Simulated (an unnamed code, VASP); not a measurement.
## One calculation of SiC5, two programs

```
Si C
1.0
     4.73844    0.00000    0.00000
    -2.36922    4.10361    0.00000
     0.00000    0.00000    4.07651
Si C
1 5
Direct
  0.00000 0.00000 0.00000
  0.00000 0.66667 0.00000
  0.66667 0.00000 0.00000
  0.33333 0.33333 0.00000
  0.33333 0.66667 0.00000
  0.66667 0.33333 0.00000
```

Alike in both runs: task relaxation of cell and atoms; functional PBE; k mesh 6 × 6 × 4; occupations gaussian, width 0.1 eV; no spin polarisation.

|  | VASP | unnamed code |
| --- | --- | --- |
| version | VASP 6.6.1 | unnamed code |
| potentials or method | VASP PAW PBE potentials, release 64 (Si, C_h) | scalar-relativistic, plane waves, PAW |
| plane-wave cutoff (eV) | 1300 | 420 |
| valence electrons in the cell | 24 | 24 |

```csv
,VASP,unnamed code,unnamed code less VASP
"gap on the k mesh at the Fermi level, each at its own relaxed structure (eV)",none,none,-
relaxed volume (Å³/atom),12.74,13.28,+0.535
relaxed length of the cell vector where the two differ most in proportion (Å),4.087,4.254,+0.1672
```

A gap of «none» marks a metal or a gap that the smearing closes.

The k mesh is coarse, so the values compare programs but aren't converged.

Run times:

- unnamed code: 44 s of wall time on 1 thread of an Intel Xeon at 2.5 GHz (Skylake/Cascade Lake), started by `dft run input.yaml --threads 1 --pin off --max-ram 2560MiB --backend cpu --events-out ev --progress --plain --runs-dir out`.

Each run was timed once on a shared host, so it is rough. The unnamed code's time covers its whole relaxation, of 6 steps. The unnamed code was a development build.
